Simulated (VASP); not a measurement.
## Br: single point with PBE

Br:

```
Br
1.0
     0.00000    1.75050    1.75050
     1.75050    0.00000    1.75050
     1.75050    1.75050    0.00000
Br
1
Direct
  0.00000 0.00000 0.00000
```

```yaml
Program: VASP 6.6.1
Task: single point
Functional: PBE
Potentials_or_basis: VASP PAW PBE potentials, release 64 (Br)
Cutoff: 500 eV
k_mesh: 19 × 19 × 19
Occupations: fermi-dirac, width 0.05 eV
Spin: no spin polarisation
```

The pressure is 231.3 GPa. The band gap on the k mesh is zero (an odd number of electrons rules out a gap without spin polarisation).

Levels at points of the mesh, in eV from the Fermi level:
| k point | band 1 | band 2 | band 3 | band 4 | band 5 | band 6 | band 7 | band 8 | band 9 |
| --- | --- | --- | --- | --- | --- | --- | --- | --- | --- |
| (0.00, 0.00, 0.00) | -26.31 | 4.40 | 4.40 | 4.40 | 12.21 | 12.21 | 12.21 | 16.06 | 19.12 |

Wall time 16 s on 1 thread of Intel Xeon 8481C, on a shared host, peak memory 0.13 GiB.

Caveat: the cell stands under pressure; an odd number of electrons without spin polarisation forces a metal; a magnetic or distorted state may lie lower.
